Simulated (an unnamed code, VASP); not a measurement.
# One calculation of SiSeS, two programs

The input INCAR:

```
ALGO = Normal ; DIPOL = 0.5 0.5 0.397
EDIFF = 1E-6 ; ENCUT = 400
GGA = PE ; GGA_COMPAT = False
IDIPOL = 3 ; ISIF = 2
ISMEAR = 0 ; IVDW = 12
LASPH = True ; LCHARG = False
LDIPOL = True ; LREAL = False
LWAVE = False ; NBANDS = 25
NELM = 120 ; NELMDL = -8
PREC = Accurate ; SIGMA = 0.05
```

Contents of KPOINTS:

```
k-points
0
Gamma
  9 9 1
```

The input POSCAR:

```
SiSeS
1.0
    3.3749372877      0.0000000000      0.0000000000
   -1.6874686438      2.9227814273      0.0000000000
    0.0000000000      0.0000000000     23.0208509056
Si S Se
2 2 2
Direct
    0.0000000000      0.0000000000      0.2587628958
    0.8888888889     -0.8888888889      0.5344680312
    0.3333333333      0.6666666667      0.3153847563
    1.2222222222     -0.2222222222      0.4778461708
    0.6666666667      0.3333333333      0.1954749639
    1.5555555556     -0.5555555556      0.5977559631
```

Input for the unnamed code:

```yaml
crystal:
  lattice:
    - [3.3749372877, 0.0, 0.0]
    - [-1.6874686438, 2.9227814273, 0.0]
    - [0.0, 0.0, 23.0208509056]
  atoms:
    - { symbol: Si, position: [0.0, 0.0, 0.2587628958] }
    - { symbol: S, position: [0.3333333333, 0.6666666667, 0.3153847563] }
    - { symbol: Se, position: [0.6666666667, 0.3333333333, 0.1954749639] }
    - { symbol: Si, position: [0.8888888889, -0.8888888889, 0.5344680312] }
    - { symbol: S, position: [1.2222222222, -0.2222222222, 0.4778461708] }
    - { symbol: Se, position: [1.5555555556, -0.5555555556, 0.5977559631] }
basis:
  ecutwfc: 420
kpoints:
  mp_grid: { grid: [9, 9, 1] }
hamiltonian:
  xc: pbe
  dispersion: d3bj
scf:
  occupations: { method: gaussian, width: 0.05 }
output:
  forces: true
  eigenvalues: true
  write_density: true
  write_potential: true
  elf: true
  volumetric_format: npy
efield:
  axis: 3
  dipole_correction: true
  ramp_width: 0.04
```

Alike in both runs: task single point; functional PBE; dispersion D3(BJ); k mesh 9 × 9 × 1; occupations gaussian, width 0.05 eV; no spin polarisation.

|  | VASP | unnamed code |
| --- | --- | --- |
| version | VASP 6.6.1 | unnamed code |
| potentials or method | VASP PAW PBE potentials, release 64 (Si, S, Se), cutoff 400 eV | scalar-relativistic, plane waves, PAW |
| valence electrons in the cell | 32 | 52 |

The unnamed code gave:

* gap on the k mesh at the Fermi level (eV): 0.66
* least direct gap on the mesh (eV): 1.41
* rms of the force components (eV/Å): 0.010

Problem. Estimate VASP's values.

Solution. gap on the k mesh at the Fermi level (eV): 0.65; least direct gap on the mesh (eV): 1.41; rms of the force components (eV/Å): 0.018.

VASP's potentials hold 32 valence electrons a cell and the unnamed code's 52, so a difference there can come from the potentials and not from the codes. The unnamed code's warnings: xc potential rough in thin density.

Cost of the runs:

- unnamed code: 46 s of wall time on 1 thread of an Intel Xeon at 2.5 GHz (Skylake/Cascade Lake), started by `dft run input.yaml --threads 1 --pin off --max-ram 3072MiB --backend cpu --events-out ev --progress --plain --runs-dir out`.

Each run was timed once on a host shared with other jobs, which can slow it. A time includes anything else that the run computed. The unnamed code was a development build.
